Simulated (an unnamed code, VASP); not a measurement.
# Mg2NCl: VASP beside the unnamed code

INCAR

```
ALGO     = Normal         # electronic algorithm
EDIFF    = 1E-6           # SCF threshold, eV
ENCUT    = 840            # plane-wave cutoff, eV
GGA      = PS             # functional
GGA_COMPAT= F            
ISIF     = 2              # what is computed and relaxed
ISMEAR   = 0              # smearing method
LASPH    = T              # aspherical terms in the spheres
LCHARG   = F              # write CHGCAR
LREAL    = F              # projectors in reciprocal space
LWAVE    = F              # write WAVECAR
NBANDS   = 24             # bands
NELM     = 120            # most SCF steps
PREC     = Accurate       # precision mode
SIGMA    = 0.5            # smearing width, eV
```

The input KPOINTS:

```
k-points
0
Gamma
  6 6 6
```

Contents of POSCAR:

```
Mg2NCl
1.0
    1.6466125277      0.9506721861      5.9379615109
   -1.6466125277      0.9506721861      5.9379615109
    0.0000000000     -1.9013443722      5.9379615109
Mg N Cl
2 1 1
Direct
    0.2229104120      0.2229104120      0.2229104120
    0.7770895880      0.7770895880      0.7770895880
    0.5000000000      0.5000000000      0.5000000000
    0.0000000000      0.0000000000      0.0000000000
```

Input for the unnamed code:

```yaml
crystal:
  lattice:
    - [1.6466125277, 0.9506721861, 5.9379615109]
    - [-1.6466125277, 0.9506721861, 5.9379615109]
    - [0.0, -1.9013443722, 5.9379615109]
  atoms:
    - { symbol: Mg, position: [0.222910412, 0.222910412, 0.222910412] }
    - { symbol: Mg, position: [0.777089588, 0.777089588, 0.777089588] }
    - { symbol: "N", position: [0.5, 0.5, 0.5] }
    - { symbol: Cl, position: [0.0, 0.0, 0.0] }
kpoints:
  mp_grid: { grid: [6, 6, 6] }
hamiltonian:
  xc: pbesol
scf:
  occupations: { method: gaussian, width: 0.5 }
  n_extra_bands: 5
output:
  forces: true
  stress: true
  eigenvalues: true
```

Alike in both runs: task single point; functional PBEsol; k mesh 6 × 6 × 6; occupations gaussian, width 0.5 eV; no spin polarisation.

```csv
,VASP,unnamed code
version,VASP 6.6.1,unnamed code
potentials or method,"VASP PAW PBE potentials, release 64 (Mg_sv, N, Cl)",plane waves
plane-wave cutoff (eV),840,420
valence electrons in the cell,32,32
```

The unnamed code gave:

```
pressure (GPa)                                                : -0.3
traceless stress, the component that is largest in VASP (GPa) : 0.23
rms of the force components (eV/Å)                            : 0.030
```

Q: What did VASP give for the same quantities?

A: Pressure (GPa): -0.4; traceless stress, the component that is largest in VASP (GPa): 0.23; rms of the force components (eV/Å): 0.035.

VASP's potentials were made for PBE, not for PBEsol. Atom by atom the forces differ by 0.005 eV/Å (rms over components).

Time and hardware:

|  | VASP | unnamed code |
| --- | --- | --- |
| wall time | not given | 0.82 s |
| run on | 1 core | 4 threads |
| processor | Intel Xeon Platinum 8259CL (Skylake/Cascade Lake) | Arm Neoverse V1 |
| launch command | `mpirun -np 1 vasp_std > vasp.out` | `dft run input.yaml --threads 4 --pin off --max-ram 4608MiB --backend cpu --events-out ev --progress --plain --runs-dir out` |

Each run was timed once on a host shared with other jobs, which can slow it. A time includes anything else that the run computed. The unnamed code was a development build. These times show the scale of the cost.
